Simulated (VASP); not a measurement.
# Be4ZnSe (Cmmm) in VASP: single point with PBE

Aim: the single point of Be4ZnSe with PBE.

Everything below comes from runs of VASP 6.6.1. Logs are shortened: lines on timing, memory, paths and dates and some standing lists are left out, and cuts for length are marked.

### 1 The cell of the first run

Symmetry: Cmmm, No. 65, orthorhombic system. Conventional cell: a = 4.552 Å, b = 7.700 Å, c = 5.030 Å, α = 90.00°, β = 90.00°, γ = 90.00°. Be (site symmetry mm2) has 6 Be at 2.50 to 2.57 Å and 2 Zn at 2.60 Å and 2 Se at 2.60 Å within 3.3 Å. Be (site symmetry 2/m) has 2 Se at 2.24 Å and 6 Be at 2.28 to 2.57 Å within 3.0 Å. Within 3.4 Å of Zn (site symmetry mmm) lie 2 Se at 2.52 Å and 12 Be at 2.60 to 3.37 Å. Within 3.0 Å of Se (site symmetry mmm) lie 8 Be at 2.24 to 2.60 Å and 2 Zn at 2.52 Å.

The cell was generated, and may not be a known phase.

### 2 Single point, PBE

Input file INCAR:

```
SYSTEM = Be4ZnSe
PREC = Accurate
ENCUT = 600
EDIFF = 1E-6
ISMEAR = 0
SIGMA = 0.2
LREAL = .False.
LASPH = .True.
NELM = 120
ALGO = Normal
ISIF = 2
LWAVE = .False.
LCHARG = .False.
GGA = PE
NBANDS = 22
GGA_COMPAT = .False.
```

Input file KPOINTS:

```
Automatic mesh
0
Gamma
  4 4 4
  0 0 0
```

Input file POSCAR:

```
Be4ZnSe
1.0
    2.2758383013     -3.8498591117      0.0000000000
    2.2758383013      3.8498591117      0.0000000000
    0.0000000000      0.0000000000      5.0303188390
Be Zn Se
4 1 1
Direct
    0.0000000000      0.0000000000      0.2488876744
    0.0000000000      0.0000000000      0.7511123256
    0.0000000000      0.5000000000      0.5000000000
    0.5000000000      0.0000000000      0.5000000000
    0.5000000000      0.5000000000      0.0000000000
    0.5000000000      0.5000000000      0.5000000000
```

Potentials or basis: VASP PAW PBE potentials, release 64 (Be, Zn, Se).

On the command line:

```sh
$ cat potpaw_PBE.64/Be/POTCAR potpaw_PBE.64/Zn/POTCAR potpaw_PBE.64/Se/POTCAR > POTCAR
$ mpirun -np 1 vasp_std > vasp.out
```

OUTCAR:

```text
SYSTEM = Be4ZnSe
   PREC = Accurate
   ENCUT = 600
   EDIFF = 1E-6
   ISMEAR = 0
   LREAL = .False.
   LASPH = .True.
   NELM = 120
   ISIF = 2
   GGA = PE

 ion  position               nearest neighbor table
   1  0.000  0.000  0.249-   5 2.60   5 2.60
   2  0.000  0.000  0.751-   5 2.60   5 2.60
   3  0.000  0.500  0.500-   6 2.24   6 2.24   4 2.28   4 2.28
   4  0.500  0.000  0.500-   6 2.24   6 2.24   3 2.28   3 2.28
   5  0.500  0.500  0.000-   6 2.52   6 2.52   1 2.60   2 2.60   1 2.60   2 2.60
   6  0.500  0.500  0.500-   3 2.24   4 2.24   4 2.24   3 2.24   5 2.52   5 2.52

  LATTYP: Found a base centered orthorhombic cell.
 ALAT       =     4.5516766026
 B/A-ratio  =     1.6916224274
 C/A-ratio  =     1.1051573471

  Lattice vectors:

 A1 = (   2.2758383013,  -3.8498591117,   0.0000000000)
 A2 = (   2.2758383013,   3.8498591117,   0.0000000000)
 A3 = (   0.0000000000,   0.0000000000,   5.0303188390)

Analysis of symmetry for initial positions (statically):
=====================================================================
 Subroutine PRICEL returns:
 Original cell was already a primitive cell.

 Routine SETGRP: Setting up the symmetry group for a
 base centered orthorhombic supercell.

 Subroutine GETGRP returns: Found  8 space group operations
 (whereof  8 operations were pure point group operations)
 out of a pool of  8 trial point group operations.

The static configuration has the point symmetry D_2h.

Analysis of symmetry for dynamics (positions and initial velocities):
=====================================================================
 Subroutine PRICEL returns:
 Original cell was already a primitive cell.

 Routine SETGRP: Setting up the symmetry group for a
 base centered orthorhombic supercell.

 Subroutine GETGRP returns: Found  8 space group operations
 (whereof  8 operations were pure point group operations)
 out of a pool of  8 trial point group operations.

The dynamic configuration has the point symmetry D_2h.

 Subroutine INISYM returns: Found  8 space group operations
 (whereof  8 operations are pure point group operations),
 and found     1 'primitive' translations

----------------------------------------------------------------------------------------

                                     Primitive cell

  volume of cell :      88.1479

  direct lattice vectors                    reciprocal lattice vectors
     2.275838301 -3.849859112  0.000000000     0.219699264 -0.129874883  0.000000000
     2.275838301  3.849859112  0.000000000     0.219699264  0.129874883  0.000000000
     0.000000000  0.000000000  5.030318839     0.000000000  0.000000000  0.198794556

  length of vectors
     4.472231563  4.472231563  5.030318839     0.255216088  0.255216088  0.198794556

  position of ions in fractional coordinates (direct lattice)
     0.000000000  0.000000000  0.248887674
     0.000000000  0.000000000  0.751112326
     0.000000000  0.500000000  0.500000000
     0.500000000  0.000000000  0.500000000
     0.500000000  0.500000000  0.000000000
     0.500000000  0.500000000  0.500000000

  ion indices of the primitive-cell ions
   primitive index   ion index
                 1           1
                 2           2
                 3           3
                 4           4
                 5           5
                 6           6

----------------------------------------------------------------------------------------

 KPOINTS: Automatic mesh

Automatic generation of k-mesh.
 Grid dimensions read from file:
 generate k-points for:    4    4    4

 Generating k-lattice:

  Cartesian coordinates                     Fractional coordinates (reciprocal lattice)
     0.054924816 -0.032468721  0.000000000     0.250000000  0.000000000  0.000000000
     0.054924816  0.032468721  0.000000000     0.000000000  0.250000000  0.000000000
     0.000000000  0.000000000  0.049698639     0.000000000  0.000000000  0.250000000

  Length of vectors
     0.063804022  0.063804022  0.049698639

  Shift w.r.t. Gamma in fractional coordinates (k-lattice)
     0.000000000  0.000000000  0.000000000

 Subroutine IBZKPT returns following result:
 ===========================================

 Found     21 irreducible k-points:

 Following reciprocal coordinates:
            Coordinates               Weight
  0.000000  0.000000  0.000000      1.000000
  0.250000 -0.000000  0.000000      4.000000
  0.500000 -0.000000  0.000000      2.000000
  0.250000  0.250000  0.000000      2.000000
  0.500000  0.250000  0.000000      4.000000
 -0.250000  0.250000  0.000000      2.000000
[... 13 lines left out ...]
 -0.250000  0.250000  0.500000      2.000000
  0.500000  0.500000  0.500000      1.000000
   k-points           NKPTS =     21   k-points in BZ     NKDIM =     21   number of bands    NBANDS=     22
   number of dos      NEDOS =    301   number of ions     NIONS =      6
   total plane-waves  NPLWV =  51840
   dimension x,y,z NGX =    36 NGY =   36 NGZ =   40
   dimension x,y,z NGXF=    72 NGYF=   72 NGZF=   80
   ions per type =               4   1   1
   NGX,Y,Z   is equivalent  to a cutoff of  13.38, 13.38, 13.22 a.u.
   NGXF,Y,Z  is equivalent  to a cutoff of  26.76, 26.76, 26.44 a.u.
 SYSTEM =  Be4ZnSe
   PREC   = accura    normal or accurate (medium, high low for compatibility)
   ISTART =      0    job   : 0-new  1-cont  2-samecut
   ICHARG =      2    charge: 1-file 2-atom 10-const
   ISPIN  =      1    spin polarized calculation?
   LNONCOLLINEAR =      F non collinear calculations
   LSORBIT =      F    spin-orbit coupling
   LASPH  =      T    aspherical Exc in radial PAW
   ENCUT  =  600.0 eV  44.10 Ry    6.64 a.u.   8.93  8.93 10.05*2*pi/ulx,y,z
   NELM   =    120;   NELMIN=  2; NELMDL= -5     # of ELM steps
   EDIFF  = 0.1E-05   stopping-criterion for ELM
   LREAL  =      F    real-space projection
   EDIFFG = 0.1E-04   stopping-criterion for IOM
   NSW    =      0    number of steps for IOM
   IBRION =     -1    ionic relax: 0-MD 1-quasi-New 2-CG
   NFREE  =      0    steps in history (QN), initial steepest desc. (CG)
   ISIF   =      2    stress and relaxation
   ISYM   =      2    0-nonsym 1-usesym 2-fastsym
   POTIM  = 0.5000    time-step for ionic-motion
   TEBEG  =    0.0;   TEEND  =   0.0 temperature during run
   PSTRESS=    0.0 pullay stress
   NELECT =      26.0000    total number of electrons
   NUPDOWN=      -1.0000    fix difference up-down
   EMIN   =  10.00;   EMAX   =-10.00  energy-range for DOS
   EFERMI =   0.00;   METHOD = LEGACY
   ISMEAR =     0;   SIGMA  =   0.20  broadening in eV -4-tet -1-fermi 0-gaus
   EFERMI_NEDOS =   21; number of points for ismear=-14 and -15
   IALGO  =     38    algorithm
   IMIX   =      4    mixing-type and parameters
     AMIX     =   0.40;   BMIX     =  1.00
     AMIX_MAG =   1.60;   BMIX_MAG =  1.00
  volume/ion in A,a.u.               =      14.69        99.14
  Fermi-wavevector in a.u.,A,eV,Ry     =   1.089755  2.059338 16.157803  1.187565
  Thomas-Fermi vector in A             =   2.225965
   LORBIT       =      0    0 simple, 1 ext, 2 COOP (PROOUT), +10 PAW based schemes
   GGA     = PE    functional components
   LHFCALC =     F    Hartree Fock is set to
   AEXX    =    0.0000 exact exchange contribution
   IVDW    =     0    specifies the selected vdW correction
   LEPSILON=     F    determine dielectric tensor
   LRPA    =     F    only Hartree local field effects (RPA)
 non-spin polarized calculation
 Gauss-broadening in eV      SIGMA  =   0.20
  energy-cutoff  :      600.00
  volume of cell :       88.15
 maximum number of plane-waves:      2970
   NGX = 17   NGY = 17   NGZ = 21

 number of electron      26.0000007 magnetization

 Free energy of the ion-electron system (eV)
  ---------------------------------------------------
  ext. energy  EPLUGINS =         0.00000000
  ---------------------------------------------------
  free energy    TOTEN  =       -15.69115711 eV

  energy without entropy =      -15.66458395  energy(sigma->0) =      -15.67787053

 E-fermi :   3.7674     XC(G=0):  -9.5755

 val. band max:        3.7291970711   @ k =   0.2500   0.2500   0.0000
 cond. band min:       3.9335680706   @ k =  -0.2500   0.2500   0.2500
 fundamental gap:      0.2043709995
 Fermi energy:         3.7674389609

 k-point     1 :       0.0000    0.0000    0.0000
  band No.  band energies     occupation
      1     -11.8058      2.00000
      2      -3.4829      2.00000
      3      -3.4100      2.00000
      4      -3.3304      2.00000
      5      -3.2742      2.00000
      6      -3.2094      2.00000
[... 14 lines left out ...]
     21       8.8912      0.00000
     22      10.5256      0.00000

 k-point     2 :       0.2500   -0.0000    0.0000
  band No.  band energies     occupation
      1     -11.7006      2.00000
      2      -3.8631      2.00000
      3      -3.4220      2.00000
      4      -3.3381      2.00000
      5      -3.2760      2.00000
      6      -3.2507      2.00000
[... 14 lines left out ...]
     21       9.4586      0.00000
     22      10.0630      0.00000

 k-point     3 :       0.5000   -0.0000    0.0000
  band No.  band energies     occupation
      1     -11.5870      2.00000
      2      -4.5661      2.00000
      3      -3.4321      2.00000
      4      -3.3424      2.00000
      5      -3.3007      2.00000
      6      -3.2530      2.00000
[... 14 lines left out ...]
     21       9.8688      0.00000
     22      10.6274      0.00000
[... 401 lines left out ...]
 k-point    20 :      -0.2500    0.2500    0.5000
  band No.  band energies     occupation
      1     -11.5951      2.00000
      2      -4.4452      2.00000
      3      -3.9606      2.00000
      4      -3.6845      2.00000
      5      -3.3930      2.00000
      6      -3.1910      2.00000
[... 14 lines left out ...]
     21      10.0869      0.00000
     22      10.6062      0.00000

 k-point    21 :       0.5000    0.5000    0.5000
  band No.  band energies     occupation
      1     -11.5177      2.00000
      2      -4.3599      2.00000
      3      -4.2851      2.00000
      4      -3.7005      2.00000
      5      -3.3917      2.00000
      6      -3.1740      2.00000
[... 14 lines left out ...]
     21      11.0814      0.00000
     22      11.1174      0.00000

------------------------ aborting loop because EDIFF is reached ----------------------------------------

  FORCE on cell =-STRESS in cart. coord.  units (eV):
  Direction    XX          YY          ZZ          XY          YZ          ZX
  --------------------------------------------------------------------------------------
  -------------------------------------------------------------------------------------
  Total        0.0452626     -0.3286492      0.4128372     -0.0000000      0.0000000      0.0000000
  in kB        0.8226947     -5.9735358      7.5037385     -0.0000000      0.0000000      0.0000000
  external PRESSURE =       0.7842991 kB  Pullay stress =       0.0000000 kB

 VOLUME and BASIS-vectors are now :
 -----------------------------------------------------------------------------
  energy-cutoff  :      600.00
  volume of cell :       88.15
      direct lattice vectors                 reciprocal lattice vectors
     2.275838301 -3.849859112  0.000000000     0.219699264 -0.129874883  0.000000000
     2.275838301  3.849859112  0.000000000     0.219699264  0.129874883  0.000000000
     0.000000000  0.000000000  5.030318839     0.000000000  0.000000000  0.198794556

 POSITION                                       TOTAL-FORCE (eV/Angst)
 -----------------------------------------------------------------------------------
      0.00000      0.00000      1.25198        -0.000000     -0.000000     -0.034999
      0.00000      0.00000      3.77833         0.000000     -0.000000      0.034999
      1.13792      1.92493      2.51516         0.000000     -0.000000      0.000000
      1.13792     -1.92493      2.51516         0.000000     -0.000000      0.000000
      2.27584      0.00000      0.00000         0.000000      0.000000      0.000000
      2.27584      0.00000      2.51516         0.000000     -0.000000      0.000000
 -----------------------------------------------------------------------------------
    total drift:                                0.000000      0.000000      0.000000

  FREE ENERGIE OF THE ION-ELECTRON SYSTEM (eV)
  ---------------------------------------------------
  free  energy   TOTEN  =       -15.6911571083 eV

  energy  without entropy=      -15.6645839457  energy(sigma->0) =      -15.67787053
```

It used 46 s of CPU time on 1 thread of Intel Xeon 8481C (shared host).

Results:

| Quantity | Value |
| --- | --- |
| Free energy | -15.6912 eV |
| Pressure | 0.1 GPa |
| Largest force | 0.035 eV/Å |
| Band gap on the k mesh | zero (bands 13 and 14 overlap by 1.41 eV) |

Forces on the atoms (eV/Å):
```
Be   0.000  0.000 -0.035
Be   0.000  0.000  0.035
Be   0.000  0.000  0.000
Be   0.000  0.000  0.000
Zn   0.000  0.000  0.000
Se   0.000  0.000  0.000
```

Stress tensor (GPa, compression positive):
```
 0.08  0.00  0.00
 0.00 -0.60  0.00
 0.00  0.00  0.75
```

Caveat: the k points lie up to 0.40 Å⁻¹ apart, too coarse for converged energies and pressures of a metal.

The gap in the log of VASP goes by the Fermi energy; the results here count the filled bands.